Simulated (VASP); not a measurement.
# Tb4S (Pm-3m) in VASP: further runs, part 2 of 2

VASP 6.6.1.

## Step 6: Relaxation of cell and atoms, PBE

This run uses another cell than the first one, of 29.90 Å³/atom.

Input file INCAR:

```
PREC = Accurate
ENCUT = 500
EDIFF = 1E-7
ISMEAR = 0
SIGMA = 0.1
LREAL = False
LASPH = True
NELM = 200
ALGO = Normal
ISIF = 3
LWAVE = False
LCHARG = False
GGA = PE
IBRION = 2
NSW = 100
EDIFFG = -0.01
GGA_COMPAT = False
NELMIN = 4
LMAXMIX = 6
```

Input file KPOINTS:

```
Automatic mesh
0
Gamma
  8 8 8
```

Input file POSCAR:

```
Tb4S
1.0
    5.3075972806      0.0000000000      0.0000000000
    0.0000000000      5.3075972806      0.0000000000
    0.0000000000      0.0000000000      5.3075972806
Tb S
4 1
Direct
    0.5000000000      0.0000000000      0.0000000000
    0.0000000000      0.5000000000      0.0000000000
    0.0000000000      0.0000000000      0.5000000000
    0.5000000000      0.5000000000      0.5000000000
    0.0000000000      0.0000000000      0.0000000000
```

Potentials or basis: VASP PAW PBE potentials, release 64 (Tb_3, S), 4f in core.

On the command line:

```console
> cat potpaw_PBE.64/Tb_3/POTCAR potpaw_PBE.64/S/POTCAR > POTCAR
> mpirun -np 1 vasp_std > vasp.out
```

OUTCAR:

```text
PREC = Accurate
   ENCUT = 500
   EDIFF = 1E-7
   ISMEAR = 0
   LREAL = False
   LASPH = True
   NELM = 200
   ISIF = 3
   GGA = PE
   IBRION = 2
   NSW = 100
   EDIFFG = -0.01
   NELMIN = 4

 ion  position               nearest neighbor table
   1  0.500  0.000  0.000-   5 2.65   5 2.65   4 3.75   2 3.75   3 3.75   4 3.75   2 3.75   4 3.75
                             4 3.75   2 3.75   3 3.75   3 3.75   3 3.75   2 3.75
   2  0.000  0.500  0.000-   5 2.65   5 2.65   4 3.75   1 3.75   3 3.75   4 3.75   1 3.75   3 3.75
                             3 3.75   3 3.75   1 3.75   4 3.75   4 3.75   1 3.75
   3  0.000  0.000  0.500-   5 2.65   5 2.65   4 3.75   1 3.75   1 3.75   2 3.75   2 3.75   2 3.75
                             4 3.75   2 3.75   1 3.75   4 3.75   1 3.75   4 3.75
   4  0.500  0.500  0.500-   1 3.75   2 3.75   3 3.75   1 3.75   2 3.75   1 3.75   3 3.75   1 3.75
                             2 3.75   3 3.75   2 3.75   3 3.75
   5  0.000  0.000  0.000-   1 2.65   2 2.65   3 2.65   3 2.65   2 2.65   1 2.65

  LATTYP: Found a simple cubic cell.
 ALAT       =     5.3075972806

  Lattice vectors:

 A1 = (   5.3075972806,   0.0000000000,   0.0000000000)
 A2 = (   0.0000000000,   5.3075972806,   0.0000000000)
 A3 = (   0.0000000000,   0.0000000000,   5.3075972806)
[... 184 lines left out ...]

------------------------ aborting loop because EDIFF is reached ----------------------------------------

  FORCE on cell =-STRESS in cart. coord.  units (eV):
  Direction    XX          YY          ZZ          XY          YZ          ZX
  --------------------------------------------------------------------------------------
  -------------------------------------------------------------------------------------
  Total        0.5121831      0.5121831      0.5121831      0.0000000      0.0000000      0.0000000
  in kB        5.4883522      5.4883522      5.4883522      0.0000000      0.0000000      0.0000000
  external PRESSURE =       5.4883522 kB  Pullay stress =       0.0000000 kB
[... 65 lines left out ...]
--------------------------------------- Ionic step        3  -------------------------------------------

 number of electron      42.0000002 magnetization

 Free energy of the ion-electron system (eV)
  ---------------------------------------------------
  ext. energy  EPLUGINS =         0.00000000
  ---------------------------------------------------
  free energy    TOTEN  =       -25.70411090 eV

  energy without entropy =      -25.66704628  energy(sigma->0) =      -25.68557859

 E-fermi :   3.4414     XC(G=0):  -9.6779

 val. band max:        3.4282689390   @ k =   0.3750   0.2500   0.2500
 cond. band min:       3.4506075184   @ k =   0.5000   0.2500   0.2500
 fundamental gap:      0.0223385794
 Fermi energy:         3.4413893008

 k-point     1 :       0.0000    0.0000    0.0000
  band No.  band energies     occupation
      1     -19.5354      2.00000
      2     -19.5354      2.00000
      3     -19.5354      2.00000
      4     -19.2619      2.00000
      5     -19.2619      2.00000
      6     -19.2619      2.00000
[... 661 lines left out ...]
     24       4.1597      0.00000
     25       4.7911      0.00000

 [... further k-points ...]
[... 5 lines left out ...]
  --------------------------------------------------------------------------------------
  -------------------------------------------------------------------------------------
  Total        0.0016586      0.0016586      0.0016586      0.0000000     -0.0000000      0.0000000
  in kB        0.0176022      0.0176022      0.0176022      0.0000000     -0.0000000      0.0000000
  external PRESSURE =       0.0176022 kB  Pullay stress =       0.0000000 kB
[... 20 lines left out ...]
  FREE ENERGIE OF THE ION-ELECTRON SYSTEM (eV)
  ---------------------------------------------------
  free  energy   TOTEN  =       -25.7041108973 eV

  energy  without entropy=      -25.6670462765  energy(sigma->0) =      -25.68557859

 reached required accuracy - stopping structural energy minimisation
```

OSZICAR:

```text
N       E                     dE             d eps       ncg     rms          rms(c)
DAV:   1     0.183275526801E+03    0.18328E+03   -0.19339E+04  1750   0.144E+03
DAV:   2    -0.388492150559E+01   -0.18716E+03   -0.18506E+03  1860   0.370E+02
DAV:   3    -0.251991681197E+02   -0.21314E+02   -0.20686E+02  2524   0.656E+01
[... 27 lines left out ...]
DAV:   4    -0.257041056001E+02    0.99715E-04   -0.30237E-04  2120   0.114E-01    0.621E-02
DAV:   5    -0.257041097288E+02   -0.41288E-05   -0.24945E-05  2469   0.318E-02    0.129E-02
DAV:   6    -0.257041107194E+02   -0.99055E-06   -0.12559E-06  2133   0.578E-03    0.573E-03
DAV:   7    -0.257041108909E+02   -0.17147E-06   -0.88005E-08  1268   0.185E-03    0.145E-03
DAV:   8    -0.257041108973E+02   -0.64015E-08   -0.25252E-08  1061   0.103E-03
   3 F= -.25704111E+02 E0= -.25685579E+02  d E =-.245704E-02
```

CONTCAR:

```text
Tb4S
   1.00000000000000
     5.3246780270773222   -0.0000000000000000    0.0000000000000000
     0.0000000000000000    5.3246780270773222   -0.0000000000000000
    -0.0000000000000000    0.0000000000000000    5.3246780270773222
  Tb              S
     4     1
Direct
     0.5000000000000000    0.0000000000000000    0.0000000000000000
     0.0000000000000000    0.5000000000000000    0.0000000000000000
     0.0000000000000000    0.0000000000000000    0.5000000000000000
     0.5000000000000000    0.5000000000000000    0.5000000000000000
     0.0000000000000000    0.0000000000000000    0.0000000000000000

  0.00000000E+00  0.00000000E+00  0.00000000E+00
  0.00000000E+00  0.00000000E+00  0.00000000E+00
  0.00000000E+00  0.00000000E+00  0.00000000E+00
  0.00000000E+00  0.00000000E+00  0.00000000E+00
  0.00000000E+00  0.00000000E+00  0.00000000E+00
```

Wall time 1.7 min (1 thread of Intel Xeon 6975P-C (Granite Rapids), shared host); peak memory 0.32 GiB.

What came out:

```
Free energy                           : -25.7041 eV
Relaxed volume                        : 30.19 Å³/atom
Relaxed cell                          : a = 5.325 Å, b = 5.325 Å, c = 5.325 Å, α = 90.00°, β = 90.00°, γ = 90.00°
Space group after relaxing (to 0.1 Å) : Pm-3m (No. 221)
Energy gained by relaxing             : 0.5 meV/atom
Ionic steps                           : 3
Pressure after relaxing               : 0.0 GPa
Band gap on the k mesh                : zero (bands 21 and 22 overlap by 1.69 eV)
```

The path:
```csv
step,energy change (eV),largest force (eV/Å),pressure (GPa),volume (Å³)
1,0.0000,0.0000,0.55,149.52
2,-0.0018,0.0000,-0.28,151.75
3,-0.0025,0.0000,0.00,150.97
```

Final structure:
```yaml
crystal:
  lattice:
    - [5.32468, 0.00000, 0.00000]
    - [0.00000, 5.32468, 0.00000]
    - [0.00000, 0.00000, 5.32468]
  atoms:
    - { symbol: Tb, position: [0.50000, 0.00000, 0.00000] }
    - { symbol: Tb, position: [0.00000, 0.50000, 0.00000] }
    - { symbol: Tb, position: [0.00000, 0.00000, 0.50000] }
    - { symbol: Tb, position: [0.50000, 0.50000, 0.50000] }
    - { symbol: S, position: [0.00000, 0.00000, 0.00000] }
```

Caveat: spin-orbit coupling is left out, which moves the levels of the heavy elements; the 4f electrons are frozen in the core, so they carry no moment and show no levels; the run has no spin polarisation.

## Step 7: Summary

| task | cell | k mesh | gap on the mesh (eV) | pressure (GPa) | relaxed volume (Å³/atom) |
| --- | --- | --- | --- | --- | --- |
| single point | a = 4.974 Å, 5 atoms | 4 × 4 × 4 | none | 17.2 | - |
| single point | a = 5.308 Å, 5 atoms | 4 × 4 × 4 | none | 0.6 | - |
| relaxation of cell and atoms | relaxed from a = 4.974 Å, 5 atoms | 4 × 4 × 4 | none | -0.1 | 30.26 |
| single point | a = 5.314 Å, 5 atoms | 8 × 8 × 8 | none | 0.3 | - |
| relaxation of cell and atoms | relaxed from a = 5.308 Å, 5 atoms | 8 × 8 × 8 | none | 0.0 | 30.19 |

Alike in all rows: level PBE; potentials or basis VASP PAW PBE potentials, release 64 (Tb_3, S), 4f in core; no spin polarisation; cutoff (eV) 500; smearing gaussian 0.1 eV.

Caveats: spin-orbit coupling is left out, which moves the levels of the heavy elements; the 4f electrons are frozen in the core, so they carry no moment and show no levels; the run has no spin polarisation; the cell stands under pressure (at least some runs); the volume moved by over 15 % at a fixed basis, so the end points are rough (at least some runs).

Total energies depend on the potentials used, so only differences within one code and one set of settings carry meaning.

The gap in the log of VASP goes by the Fermi energy; the results here count the filled bands.